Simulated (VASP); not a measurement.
Set up this calculation in VASP 6.6.1, as the native input.

```yaml
Task: electric field gradients
Functional: LDA
Potentials_or_basis: VASP PAW LDA potentials, release 64 (Sr_sv, Mg)
Cutoff: 520 eV
k_mesh: 9 × 9 × 9
Occupations: fermi-dirac, width 0.05 eV
Spin: no spin polarisation
Dipole_correction: no
Further_INCAR_settings: ALGO = Normal; EDIFF = 1e-08; NBANDS = 13
```

The structure of SrMg lies in POSCAR:

```
SrMg
1.0
    3.8220000000      0.0000000000      0.0000000000
    0.0000000000      3.8220000000      0.0000000000
    0.0000000000      0.0000000000      3.9000000000
Sr Mg
1 1
Direct
    0.5000000000      0.5000000000      0.5000000000
    0.0000000000      0.0000000000      0.0000000000
```

This cell differs from its parent crystal: equal xx and yy strain of -2 %.

The input as run:

INCAR

```
PREC = Accurate
ENCUT = 520
EDIFF = 1E-8
ISMEAR = -1
SIGMA = 0.05
LREAL = False
LASPH = True
NELM = 120
ALGO = Normal
ISIF = 2
LWAVE = False
LCHARG = False
GGA = CA
LEFG = True
NBANDS = 13
GGA_COMPAT = False
```

KPOINTS

```
Automatic mesh
0
Gamma
  9 9 9
```

Potentials or basis: VASP PAW LDA potentials, release 64 (Sr_sv, Mg).

Run with:

```sh
$ cat potpaw_LDA.64/Sr_sv/POTCAR potpaw_LDA.64/Mg/POTCAR > POTCAR
$ mpirun -np 1 vasp_std > vasp.out
```

It gave:

```yaml
Pressure: 4.8 GPa
Band_gap_on_the_k_mesh: zero (bands 6 and 7 overlap by 1.36 eV)
Largest_electric_field_gradient_by_atom: Sr -5.0; Mg +0.1 V/Å²
```

Caveat: the cell differs from its parent crystal (equal xx and yy strain of -2 %); the cell stands under pressure; without QUAD_EFG the Cq values of the log hold for a quadrupole moment of 1 mb, not for the nuclei.

Wall time 52 s on 1 thread of Intel(R) Xeon(R) Processor (Emerald Rapids), with other jobs on the host, peak memory 0.19 GiB.
